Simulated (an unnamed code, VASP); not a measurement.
## BaTiO3 in VASP and in the unnamed code

```
Ba Ti O
1.0
     3.95549    0.00000    0.00000
     0.00000    3.95549    0.00000
     0.00000    0.00000    4.16536
Ba Ti O
1 1 3
Direct
  0.50000 0.50000 0.59009
  0.00000 0.00000 0.10679
  0.00000 0.50000 0.06052
  0.50000 0.00000 0.06052
  0.00000 0.00000 0.54207
```

Change from the starting cell: strain along c alone, the other axes held, atoms relaxed: +3.0 %.

Alike in both runs: functional PBEsol; k mesh 8 × 8 × 8; occupations gaussian, width 0.02 eV; no spin polarisation.

The unnamed code relaxed the structure, and its values are those at the end. VASP's run is a single point on that final structure, the one shown.

|  | VASP | unnamed code |
| --- | --- | --- |
| version | VASP 6.6.1 | unnamed code |
| potentials or method | VASP PAW PBE potentials, release 64 (Ba_sv, Ti_sv, O_h) | scalar-relativistic, plane waves, PAW |
| plane-wave cutoff (eV) | 1340 | 420 |
| valence electrons in the cell | 40 | 40 |

```csv
,VASP,unnamed code,unnamed code less VASP
gap on the k mesh at the Fermi level (eV),1.78,1.84,+0.053
least direct gap on the mesh (eV),2.34,2.37,+0.031
pressure (GPa),-1.2,-2.8,-1.58
rms of the force components (eV/Å),0.021,0.001,-0.0203
```

VASP's potentials were made for PBE, not for PBEsol. The unnamed code's warnings: stress scf threshold loose.

Neither program's run includes spin-orbit coupling.

How long it took:

|  | VASP | unnamed code |
| --- | --- | --- |
| wall time | not given | 41 s |
| run on | 1 core | 1 thread |
| processor | Intel Xeon Platinum 8259CL (Skylake/Cascade Lake) | Intel Xeon 6975P-C (Granite Rapids) |
| launch command | `mpirun -np 1 vasp_std > vasp.out` | `dft run input.yaml --threads 1 --pin off --max-ram 2560MiB --backend cpu --events-out ev --progress --plain --runs-dir out` |

Each time is that of a single run on a host shared with other jobs, which can slow it. The unnamed code's time covers its whole relaxation, of 6 steps. The unnamed code was a development build. These times show the scale of the cost.
